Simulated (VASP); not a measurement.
Here is a VASP 6.6.1 calculation.

POSCAR

```
Te2Mo
1.0
    3.4622446969      0.0000000000      0.0000000000
   -1.7311223484      2.9983918616      0.0000000000
    0.0000000000      0.0000000000     19.6206956186
Te Mo
2 1
Direct
    0.6666666667      0.3333333333      0.4077327407
    0.6666666667      0.3333333333      0.5922672593
    0.3333333333      0.6666666667      0.5000000000
```

INCAR.step1

```
PREC = Accurate
ENCUT = 440
ISMEAR = 0
SIGMA = 0.03
LREAL = F
LASPH = T
NELM = 120
LDIPOL = T
IDIPOL = 3
DIPOL = 0.5 0.5 0.500
NBANDS = 20
GGA = PE
ALGO = Normal
EDIFF = 1E-5
LWAVE = T
LCHARG = F
GGA_COMPAT = F
NELMDL = -8
```

The input INCAR.step2:

```
PREC = Accurate
ENCUT = 440
EDIFF = 1E-6
ISMEAR = 0
SIGMA = 0.03
LREAL = F
LASPH = T
NELM = 120
ALGO = Normal
ISIF = 2
LWAVE = F
LCHARG = F
LDIPOL = T
IDIPOL = 3
DIPOL = 0.5 0.5 0.500
METAGGA = R2SCAN
LMIXTAU = T
NBANDS = 20
ISTART = 1
GGA_COMPAT = F
```

The input KPOINTS:

```
regular mesh
0
Gamma
  12 12 1
```

Potentials or basis: VASP PAW PBE potentials, release 64 (Te, Mo_sv).

Launch:

```sh
$ cat potpaw_PBE.64/Te/POTCAR potpaw_PBE.64/Mo_sv/POTCAR > POTCAR
$ cp INCAR.step1 INCAR
$ mpirun -np 1 vasp_std > vasp.out
$ cp INCAR.step2 INCAR
$ mpirun -np 1 vasp_std > vasp.out
```

**Question.** Predict the band gap on the k mesh.

**Answer.** 1.36 eV.

**Question.** Estimate the largest force.

**Answer.** 0.257 eV/Å.

Forces in eV/Å, atoms in the order of the input:
```
Te   0.000  0.000 -0.257
Te   0.000  0.000  0.257
Mo   0.000  0.000  0.000
```

Caveat: the PAW data sets were made with another functional, which shifts forces and pressure a little; spin-orbit coupling is left out, which moves the levels of the heavy elements.

Timing: the r2SCAN single point behind this (3 atoms in its input) took 4.2 min on one MPI rank of Intel Xeon 8481C. The host was shared with other jobs, which can slow a run.
